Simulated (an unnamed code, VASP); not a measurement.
Two plane-wave programs on AlIn3N2

```
CELL_PARAMETERS angstrom
3.08279 0.00000 0.00000
-1.54139 2.66977 0.00000
0.00000 0.00000 12.97582
ATOMIC_POSITIONS crystal
Al 0.00000 0.00000 0.00000
In 0.33333 0.66667 0.23912
In 0.66667 0.33333 0.76088
In 0.00000 0.00000 0.50000
N 0.66667 0.33333 0.92367
N 0.33333 0.66667 0.07633
```

Alike in both runs: functional PBE; k mesh 4 × 4 × 1; occupations gaussian, width 0.15 eV; no spin polarisation.

The unnamed code relaxed the structure, and its values are those at the end. VASP's run is a single point on that final structure, the one shown.

|  | VASP | unnamed code |
| --- | --- | --- |
| version | VASP 6.6.1 | unnamed code |
| potentials or method | VASP PAW PBE potentials, release 64 (Al, In_d, N) | scalar-relativistic, plane waves, PAW |
| plane-wave cutoff (eV) | 600 | 420 |
| valence electrons in the cell | 52 | 52 |

|  | VASP | unnamed code | unnamed code less VASP |
| --- | --- | --- | --- |
| gap on the k mesh at the Fermi level (eV) | none | none | - |
| pressure (GPa) | 0.2 | 0.2 | +0.04 |
| rms of the force components (eV/Å) | 0.037 | 0.023 | -0.0145 |

A gap of «none» marks a metal or a gap that the smearing closes. The functional is the same, so the differences come from potentials, cutoffs and numerics.

The k mesh is coarse, so the values compare programs but aren't converged.

Run times:

|  | unnamed code | VASP |
| --- | --- | --- |
| wall time | 14 s | not given |
| run on | 1 thread | 1 core |
| processor | Arm Neoverse V1 | Intel Xeon 8481C |
| launch command | `dft run input.yaml --threads 1 --pin off --max-ram 2560MiB --backend cpu --events-out ev --progress --plain --runs-dir out` | `mpirun -np 1 vasp_std > vasp.out` |

Each run was timed once on a host shared with other jobs, which can slow it. The unnamed code's time covers its whole relaxation, of 8 steps. The unnamed code was a development build. These times show the scale of the cost.
